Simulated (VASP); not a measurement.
The system is LaAl2Cl.

```
La Al Cl
1.0
     4.60122    0.00000    0.00000
    -2.30061    3.98478    0.00000
     0.00000    0.00000    4.78660
La Al Cl
1 2 1
Direct
  0.00000 0.00000 0.00000
  0.33333 0.66667 0.50000
  0.66667 0.33333 0.50000
  0.00000 0.00000 0.50000
```

The cell was generated, and may not be a known phase.

- Program: VASP 6.6.1
- Task: relaxation of cell and atoms
- Functional: PBE
- Potentials or basis: VASP PAW PBE potentials, release 64 (La, Al, Cl)
- Cutoff: 500 eV
- k mesh: 6 × 6 × 4
- Occupations: gaussian, width 0.1 eV
- Spin: no spin polarisation

At the start: pressure 18.4 GPa; volume 21.94 Å³/atom.

Problem. Where does the relaxation end?

Solution. Over 7 steps the energy falls by 329.4 meV/atom and the volume is 27.05 Å³/atom (+23.3 %); space group P6/mmm (No. 191, to 0.1 Å) before and after.

The path:
```csv
step,energy change (eV),largest force (eV/Å),pressure (GPa),volume (Å³)
1,0.0000,0.0000,18.37,87.76
2,-0.7681,0.0000,-4.01,122.33
3,-1.2844,0.0000,1.02,105.05
4,-1.2850,0.0000,1.21,104.69
5,-1.2849,0.0000,1.40,104.34
6,-1.3168,0.0000,0.21,107.59
7,-1.3175,0.0000,0.02,108.21
```

Final structure:
```
La Al Cl
1.0
     4.81499    0.00000    0.00000
    -2.40750    4.16990    0.00000
     0.00000    0.00000    5.38958
La Al Cl
1 2 1
Direct
  0.00000 0.00000 0.00000
  0.33333 0.66667 0.50000
  0.66667 0.33333 0.50000
  0.00000 0.00000 0.50000
```

Caveat: the volume moved by over 15 % at a fixed basis, so the end points are rough.

The PBE cell relaxation behind this (4 atoms in its input) took 4.2 min of wall time on one MPI rank of Intel Xeon 8481C. Command: `mpirun -np 1 vasp_std > vasp.out`. The host was shared with other jobs.
